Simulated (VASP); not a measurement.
# CsSmF4 (P4/mmm) in VASP: further runs, part 2 of 2

VASP 6.6.1. The steps go on from the part before.

## Step 5: Single point, PBE

This run uses another cell than the first one, of 20.59 Å³/atom.

Contents of INCAR:

```
PREC = Accurate
ENCUT = 600
EDIFF = 1E-6
ISMEAR = 0
SIGMA = 0.02
LREAL = False
LASPH = True
NELM = 200
ALGO = Normal
ISIF = 2
LWAVE = False
LCHARG = False
GGA = PE
NBANDS = 33
GGA_COMPAT = False
LMAXMIX = 6
```

Contents of KPOINTS:

```
regular mesh
0
Gamma
  4 4 8
```

Contents of POSCAR:

```
CsSmF4
1.0
    6.1467138001      0.0000000000      0.0000000000
    0.0000000000      6.1467138001      0.0000000000
    0.0000000000      0.0000000000      3.2703035059
Cs Sm F
1 1 4
Direct
    0.0000000000      0.0000000000      0.0000000000
    0.5000000000      0.5000000000      0.0000000000
    0.7823005127      0.5000000000      0.5000000000
    0.2176994873      0.5000000000      0.5000000000
    0.5000000000      0.7823005127      0.5000000000
    0.5000000000      0.2176994873      0.5000000000
```

Potentials or basis: VASP PAW PBE potentials, release 64 (Cs_sv, Sm_3, F), 4f in core.

Launch:

```
> cat potpaw_PBE.64/Cs_sv/POTCAR potpaw_PBE.64/Sm_3/POTCAR potpaw_PBE.64/F/POTCAR > POTCAR
> mpirun -np 1 vasp_std > vasp.out
```

OUTCAR:

```text
PREC = Accurate
   ENCUT = 600
   EDIFF = 1E-6
   ISMEAR = 0
   LREAL = False
   LASPH = True
   NELM = 200
   ISIF = 2
   GGA = PE

 ion  position               nearest neighbor table
   1  0.000  0.000  0.000-
   2  0.500  0.500  0.000-   3 2.38   4 2.38   5 2.38   6 2.38   3 2.38   4 2.38   5 2.38   6 2.38

   3  0.782  0.500  0.500-   2 2.38   2 2.38
   4  0.218  0.500  0.500-   2 2.38   2 2.38
   5  0.500  0.782  0.500-   2 2.38   2 2.38
   6  0.500  0.218  0.500-   2 2.38   2 2.38

  LATTYP: Found a simple tetragonal cell.
 ALAT       =     6.1467138001
 C/A-ratio  =     0.5320409592

  Lattice vectors:

 A1 = (   6.1467138001,   0.0000000000,   0.0000000000)
 A2 = (   0.0000000000,   6.1467138001,   0.0000000000)
 A3 = (   0.0000000000,   0.0000000000,   3.2703035059)

Analysis of symmetry for initial positions (statically):
=====================================================================
 Subroutine PRICEL returns:
 Original cell was already a primitive cell.

 Routine SETGRP: Setting up the symmetry group for a
 simple tetragonal supercell.

 Subroutine GETGRP returns: Found 16 space group operations
 (whereof 16 operations were pure point group operations)
 out of a pool of 16 trial point group operations.

The static configuration has the point symmetry D_4h.

Analysis of symmetry for dynamics (positions and initial velocities):
=====================================================================
 Subroutine PRICEL returns:
 Original cell was already a primitive cell.

 Routine SETGRP: Setting up the symmetry group for a
 simple tetragonal supercell.

 Subroutine GETGRP returns: Found 16 space group operations
 (whereof 16 operations were pure point group operations)
 out of a pool of 16 trial point group operations.

The dynamic configuration has the point symmetry D_4h.

 Subroutine INISYM returns: Found 16 space group operations
 (whereof 16 operations are pure point group operations),
 and found     1 'primitive' translations

----------------------------------------------------------------------------------------

                                     Primitive cell

  volume of cell :     123.5589

  direct lattice vectors                    reciprocal lattice vectors
     6.146713800  0.000000000  0.000000000     0.162688557  0.000000000  0.000000000
     0.000000000  6.146713800  0.000000000     0.000000000  0.162688557  0.000000000
     0.000000000  0.000000000  3.270303506     0.000000000  0.000000000  0.305782016

  length of vectors
     6.146713800  6.146713800  3.270303506     0.162688557  0.162688557  0.305782016

  position of ions in fractional coordinates (direct lattice)
     0.000000000  0.000000000  0.000000000
     0.500000000  0.500000000  0.000000000
     0.782300513  0.500000000  0.500000000
     0.217699487  0.500000000  0.500000000
     0.500000000  0.782300513  0.500000000
     0.500000000  0.217699487  0.500000000

  ion indices of the primitive-cell ions
[... 28 lines left out ...]

 Subroutine IBZKPT returns following result:
 ===========================================

 Found     30 irreducible k-points:

 Following reciprocal coordinates:
            Coordinates               Weight
  0.000000  0.000000  0.000000      1.000000
  0.250000  0.000000  0.000000      4.000000
  0.500000  0.000000  0.000000      2.000000
  0.250000  0.250000  0.000000      4.000000
  0.500000  0.250000  0.000000      4.000000
  0.500000  0.500000  0.000000      1.000000
[... 16 lines left out ...]
  0.500000  0.250000  0.375000      8.000000
  0.500000  0.500000  0.375000      2.000000
 [... further k-points ...]
   k-points           NKPTS =     30   k-points in BZ     NKDIM =     30   number of bands    NBANDS=     33
   number of dos      NEDOS =    301   number of ions     NIONS =      6
   total plane-waves  NPLWV =  70000
   dimension x,y,z NGX =    50 NGY =   50 NGZ =   28
   dimension x,y,z NGXF=   100 NGYF=  100 NGZF=   56
   ions per type =               1   1   4
   NGX,Y,Z   is equivalent  to a cutoff of  13.52, 13.52, 14.23 a.u.
   NGXF,Y,Z  is equivalent  to a cutoff of  27.05, 27.05, 28.47 a.u.
 SYSTEM =  unknown system
   PREC   = accura    normal or accurate (medium, high low for compatibility)
   ISTART =      0    job   : 0-new  1-cont  2-samecut
   ICHARG =      2    charge: 1-file 2-atom 10-const
   ISPIN  =      1    spin polarized calculation?
   LNONCOLLINEAR =      F non collinear calculations
   LSORBIT =      F    spin-orbit coupling
   LASPH  =      T    aspherical Exc in radial PAW
   ENCUT  =  600.0 eV  44.10 Ry    6.64 a.u.  12.28 12.28  6.53*2*pi/ulx,y,z
   NELM   =    200;   NELMIN=  2; NELMDL= -5     # of ELM steps
   EDIFF  = 0.1E-05   stopping-criterion for ELM
   LREAL  =      F    real-space projection
   EDIFFG = 0.1E-04   stopping-criterion for IOM
   NSW    =      0    number of steps for IOM
   IBRION =     -1    ionic relax: 0-MD 1-quasi-New 2-CG
   NFREE  =      0    steps in history (QN), initial steepest desc. (CG)
   ISIF   =      2    stress and relaxation
   ISYM   =      2    0-nonsym 1-usesym 2-fastsym
   POTIM  = 0.5000    time-step for ionic-motion
   TEBEG  =    0.0;   TEEND  =   0.0 temperature during run
   PSTRESS=    0.0 pullay stress
   NELECT =      48.0000    total number of electrons
   NUPDOWN=      -1.0000    fix difference up-down
   EMIN   =  10.00;   EMAX   =-10.00  energy-range for DOS
   EFERMI =   0.00;   METHOD = LEGACY
   ISMEAR =     0;   SIGMA  =   0.02  broadening in eV -4-tet -1-fermi 0-gaus
   EFERMI_NEDOS =   21; number of points for ismear=-14 and -15
   IALGO  =     38    algorithm
   IMIX   =      4    mixing-type and parameters
     AMIX     =   0.40;   BMIX     =  1.00
     AMIX_MAG =   1.60;   BMIX_MAG =  1.00
  volume/ion in A,a.u.               =      20.59       138.97
  Fermi-wavevector in a.u.,A,eV,Ry     =   1.194530  2.257335 19.414194  1.426903
  Thomas-Fermi vector in A             =   2.330518
   LORBIT       =      0    0 simple, 1 ext, 2 COOP (PROOUT), +10 PAW based schemes
   GGA     = PE    functional components
   LHFCALC =     F    Hartree Fock is set to
   AEXX    =    0.0000 exact exchange contribution
   IVDW    =     0    specifies the selected vdW correction
   LEPSILON=     F    determine dielectric tensor
   LRPA    =     F    only Hartree local field effects (RPA)
 non-spin polarized calculation
 Gauss-broadening in eV      SIGMA  =   0.02
  energy-cutoff  :      600.00
  volume of cell :      123.56
 maximum number of plane-waves:      4156
 NGX is ok and might be reduce to    50
   NGX = 25   NGY = 25   NGZ = 13

 number of electron      47.9999991 magnetization

 Free energy of the ion-electron system (eV)
  ---------------------------------------------------
  ext. energy  EPLUGINS =         0.00000000
  ---------------------------------------------------
  free energy    TOTEN  =       -32.41712866 eV

  energy without entropy =      -32.41712866  energy(sigma->0) =      -32.41712866

 E-fermi :  -1.0977     XC(G=0):  -8.5573

 val. band max:       -1.1887978387   @ k =   0.0000   0.0000   0.5000
 cond. band min:       3.5263365679   @ k =   0.0000   0.0000   0.0000
 fundamental gap:      4.7151344066
 Fermi energy:        -1.0977362044

 k-point     1 :       0.0000    0.0000    0.0000
  band No.  band energies     occupation
      1     -39.3747      2.00000
      2     -21.7391      2.00000
      3     -21.6649      2.00000
      4     -21.6649      2.00000
      5     -21.4110      2.00000
      6     -20.8612      2.00000
[... 853 lines left out ...]
     32       7.9282      0.00000
     33       8.3313      0.00000

 [... further k-points ...]

------------------------ aborting loop because EDIFF is reached ----------------------------------------

  FORCE on cell =-STRESS in cart. coord.  units (eV):
  Direction    XX          YY          ZZ          XY          YZ          ZX
  --------------------------------------------------------------------------------------
  -------------------------------------------------------------------------------------
  Total        0.0953974      0.0953974      0.3832025      0.0000000      0.0000000      0.0000000
  in kB        1.2370097      1.2370097      4.9689532      0.0000000      0.0000000      0.0000000
  external PRESSURE =       2.4809909 kB  Pullay stress =       0.0000000 kB

 VOLUME and BASIS-vectors are now :
 -----------------------------------------------------------------------------
  energy-cutoff  :      600.00
  volume of cell :      123.56
      direct lattice vectors                 reciprocal lattice vectors
     6.146713800  0.000000000  0.000000000     0.162688557  0.000000000  0.000000000
     0.000000000  6.146713800  0.000000000     0.000000000  0.162688557  0.000000000
     0.000000000  0.000000000  3.270303506     0.000000000  0.000000000  0.305782016

 POSITION                                       TOTAL-FORCE (eV/Angst)
 -----------------------------------------------------------------------------------
      0.00000      0.00000      0.00000        -0.000000      0.000000      0.000000
      3.07336      3.07336      0.00000        -0.000000      0.000000      0.000000
      4.80858      3.07336      1.63515         0.080591      0.000000      0.000000
      1.33814      3.07336      1.63515        -0.080591      0.000000      0.000000
      3.07336      4.80858      1.63515        -0.000000      0.080591     -0.000000
      3.07336      1.33814      1.63515         0.000000     -0.080591      0.000000
 -----------------------------------------------------------------------------------
    total drift:                                0.000000     -0.000000      0.000000

  FREE ENERGIE OF THE ION-ELECTRON SYSTEM (eV)
  ---------------------------------------------------
  free  energy   TOTEN  =       -32.4171286615 eV

  energy  without entropy=      -32.4171286615  energy(sigma->0) =      -32.41712866
```

Wall time 70 s (1 thread of Intel Xeon 6975P-C (Granite Rapids), shared host); peak memory 0.33 GiB.

What came out:

```yaml
Free_energy: -32.4171 eV
Pressure: 0.2 GPa
Largest_force: 0.081 eV/Å
Band_gap_on_the_k_mesh: 4.72 eV (least direct gap 4.78 eV)
```

Forces in eV/Å, atoms in the order of the input:
```
Cs   0.000  0.000  0.000
Sm   0.000  0.000  0.000
F    0.081  0.000  0.000
F   -0.081  0.000  0.000
F    0.000  0.081  0.000
F    0.000 -0.081  0.000
```

Stress tensor (GPa, compression positive):
```
0.12 0.00 0.00
0.00 0.12 0.00
0.00 0.00 0.50
```

Caveat: spin-orbit coupling is left out, which moves the levels of the heavy elements; the 4f electrons are frozen in the core, so they carry no moment and show no levels. A k mesh can miss the band edges.

## Step 6: Single point, PBE

This run uses another cell than the first one, of 20.59 Å³/atom.

Contents of INCAR:

```
SYSTEM = CsSmF4
PREC = Accurate ; ENCUT = 600
EDIFF = 1E-6 ; ISMEAR = 0
SIGMA = 0.02 ; LREAL = .False.
LASPH = .True. ; NELM = 200
ALGO = Normal ; ISIF = 2
LWAVE = .False. ; LCHARG = .True.
GGA = PE ; LELF = .True.
LVHAR = .True. ; NBANDS = 33
GGA_COMPAT = .False. ; LMAXMIX = 6
```

Contents of KPOINTS:

```
Automatic mesh
0
Gamma
  4 4 8
  0 0 0
```

POSCAR is that of step 5.

Potentials or basis: VASP PAW PBE potentials, release 64 (Cs_sv, Sm_3, F), 4f in core.

Launch:

```
> cat potpaw_PBE.64/Cs_sv/POTCAR potpaw_PBE.64/Sm_3/POTCAR potpaw_PBE.64/F/POTCAR > POTCAR
> mpirun -np 1 vasp_std > vasp.out
```

Run time: 71 s. Hardware: 1 thread of Intel Xeon 6975P-C (Granite Rapids), shared host; peak memory 0.32 GiB.

Results (log left out):

```yaml
Free_energy: -32.4171 eV
Pressure: 0.2 GPa
Largest_force: 0.081 eV/Å
Band_gap_on_the_k_mesh: 4.72 eV (least direct gap 4.78 eV)
```

Forces in eV/Å, atoms in the order of the input:
```
Cs   0.000  0.000  0.000
Sm   0.000  0.000  0.000
F    0.081  0.000  0.000
F   -0.081  0.000  0.000
F    0.000  0.081  0.000
F    0.000 -0.081  0.000
```

Stress tensor (GPa, compression positive):
```
0.12 0.00 0.00
0.00 0.12 0.00
0.00 0.00 0.50
```

Levels at points of the mesh, in eV from the valence-band top:
```csv
k point,band 21,band 22,band 23,band 24,band 25,band 26,band 27,band 28
"(0.00, 0.00, 0.00)",-1.12,-0.36,-0.36,-0.06,4.72,5.38,6.14,6.24
"(0.50, 0.00, 0.00)",-1.02,-0.65,-0.35,-0.17,5.27,5.45,6.49,7.02
"(0.50, 0.50, 0.00)",-0.78,-0.78,-0.33,-0.22,4.92,5.43,6.74,7.19
"(0.00, 0.00, 0.50)",-0.98,-0.61,-0.61,0.00,5.57,5.89,5.89,7.34
"(0.50, 0.00, 0.50)",-0.83,-0.43,-0.34,-0.11,5.57,5.93,6.00,8.22
"(0.50, 0.50, 0.50)",-0.72,-0.72,-0.21,-0.04,5.54,5.67,5.67,7.53
```

Caveat: spin-orbit coupling is left out, which moves the levels of the heavy elements; the 4f electrons are frozen in the core, so they carry no moment and show no levels. A k mesh can miss the band edges.

## Step 7: Relaxation of cell and atoms, PBE

This run uses another cell than the first one, of 22.64 Å³/atom.

Contents of INCAR:

```
SYSTEM = CsSmF4
PREC = Accurate
ENCUT = 600
EDIFF = 1E-7
ISMEAR = 0
SIGMA = 0.1
LREAL = .False.
LASPH = .True.
NELM = 200
ALGO = Normal
ISIF = 3
LWAVE = .False.
LCHARG = .False.
GGA = PE
IBRION = 2
NSW = 90
EDIFFG = -0.04
GGA_COMPAT = .False.
NELMIN = 4
LMAXMIX = 6
```

Contents of KPOINTS:

```
Automatic mesh
0
Gamma
  4 4 4
  0 0 0
```

Contents of POSCAR:

```
CsSmF4
1.0
    4.8583072800      0.0000000000      0.0000000000
    0.0000000000      4.8583072800      0.0000000000
    0.0000000000      0.0000000000      5.7555869300
Cs Sm F
1 1 4
Direct
    0.0000000000      0.0000000000      0.0000000000
    0.5000000000      0.5000000000      0.0000000000
    0.8785813300      0.5000000000      0.5000000000
    0.1214186700      0.5000000000      0.5000000000
    0.5000000000      0.8785813300      0.5000000000
    0.5000000000      0.1214186700      0.5000000000
```

Launch:

```
> cat potpaw_PBE.64/Cs_sv/POTCAR potpaw_PBE.64/Sm_3/POTCAR potpaw_PBE.64/F/POTCAR > POTCAR
> mpirun -np 1 vasp_std > vasp.out
```

Wall time 13 min (1 thread of Intel Xeon 6975P-C (Granite Rapids), shared host); peak memory 0.35 GiB.

It converged, with:

```
Free energy                           : -32.1838 eV
Relaxed volume                        : 19.35 Å³/atom
Relaxed cell                          : a = 5.944 Å, b = 5.944 Å, c = 3.286 Å, α = 90.00°, β = 90.00°, γ = 90.00°
Space group after relaxing (to 0.1 Å) : P4/mmm (No. 123)
Pressure after relaxing               : -0.1 GPa
Largest force after relaxing          : 0.031 eV/Å
Band gap on the k mesh                : 4.55 eV (least direct gap 4.73 eV)
```

Forces on the atoms (eV/Å):
```
Cs   0.000  0.000  0.000
Sm   0.000  0.000  0.000
F    0.031  0.000  0.000
F   -0.031  0.000  0.000
F    0.000  0.031  0.000
F    0.000 -0.031  0.000
```

Stress tensor (GPa, compression positive):
```
-0.07  0.00  0.00
 0.00 -0.07  0.00
 0.00  0.00 -0.16
```

Final structure:
```cif
data_structure
_symmetry_space_group_name_H-M 'P 1'
_symmetry_Int_Tables_number 1
_cell_length_a 5.9438
_cell_length_b 5.9438
_cell_length_c 3.2861
_cell_angle_alpha 90.000
_cell_angle_beta 90.000
_cell_angle_gamma 90.000
_cell_volume 116.09
loop_
_atom_site_label
_atom_site_type_symbol
_atom_site_fract_x
_atom_site_fract_y
_atom_site_fract_z
_atom_site_occupancy
Cs1 Cs 0.00000 0.00000 0.00000 1
Sm1 Sm 0.50000 0.50000 0.00000 1
F1 F 0.78892 0.50000 0.50000 1
F2 F 0.21108 0.50000 0.50000 1
F3 F 0.50000 0.78892 0.50000 1
F4 F 0.50000 0.21108 0.50000 1
```

Levels at points of the mesh, in eV from the valence-band top:
| k point | band 22 | band 23 | band 24 | band 25 | band 26 | band 27 |
| --- | --- | --- | --- | --- | --- | --- |
| (0.00, 0.00, 0.00) | -0.39 | -0.39 | -0.18 | 4.55 | 5.49 | 5.94 |
| (0.50, 0.00, 0.00) | -0.71 | -0.37 | -0.33 | 5.19 | 5.56 | 6.60 |
| (0.50, 0.50, 0.00) | -0.94 | -0.56 | -0.18 | 4.77 | 5.49 | 6.66 |
| (0.00, 0.00, 0.50) | -0.73 | -0.73 | -0.12 | 5.27 | 6.15 | 6.15 |
| (0.50, 0.00, 0.50) | -0.51 | -0.36 | -0.27 | 5.76 | 5.80 | 8.00 |
| (0.50, 0.50, 0.50) | -0.92 | -0.43 | 0.00 | 5.27 | 5.85 | 5.85 |

Caveat: the standard files for N, O and F lose accuracy on very short bonds; a cell axis changed by over 15 % at a fixed basis, so the end point is rough; spin-orbit coupling is left out, which moves the levels of the heavy elements; the 4f electrons are frozen in the core, so they carry no moment and show no levels. A k mesh can miss the band edges.

## Step 8: Overview

```tsv
task	cell	k mesh	smearing	gap on the mesh (eV)	pressure (GPa)	largest force (eV/Å)
single point	a = 6.110, b = 6.110, c = 3.271 Å, 6 atoms, atomic positions A	4 × 4 × 4	gaussian 0.1 eV	4.71	0.5	0.07
single point	a = 4.858, b = 4.858, c = 5.756 Å, 6 atoms, atomic positions B	4 × 4 × 4	gaussian 0.1 eV	none	25.1	22.72
single point	a = 6.110, b = 6.110, c = 3.271 Å, 6 atoms, atomic positions A	4 × 4 × 6	gaussian 0.1 eV	4.71	0.5	0.07
single point	a = 6.147, b = 6.147, c = 3.270 Å, 6 atoms, atomic positions C	4 × 4 × 8	gaussian 0.02 eV	4.72	0.2	0.08
relaxation of cell and atoms	relaxed from a = 4.858, b = 4.858, c = 5.756 Å, 6 atoms, atomic positions B	4 × 4 × 4	gaussian 0.1 eV	4.55	-0.1	0.03
```

Alike in all rows: level PBE; potentials or basis VASP PAW PBE potentials, release 64 (Cs_sv, Sm_3, F), 4f in core; no spin polarisation; cutoff (eV) 600.

Caveats: some runs use coarse meshes; spin-orbit coupling is left out, which moves the levels of the heavy elements; the 4f electrons are frozen in the core, so they carry no moment and show no levels; the standard files for N, O and F lose accuracy on very short bonds (at least some runs); the stress differs along the axes, from 3 to 36 GPa (at least some runs); the run has no spin polarisation (at least some runs); forces of over 1 eV/Å act on the atoms, so gaps and moduli don't describe the material at rest (at least some runs); a cell axis changed by over 15 % at a fixed basis, so the end point is rough (at least some runs).

Absolute energies hang on the potentials; compare differences alone.

The gap in the log of VASP goes by the Fermi energy; the results here count the filled bands.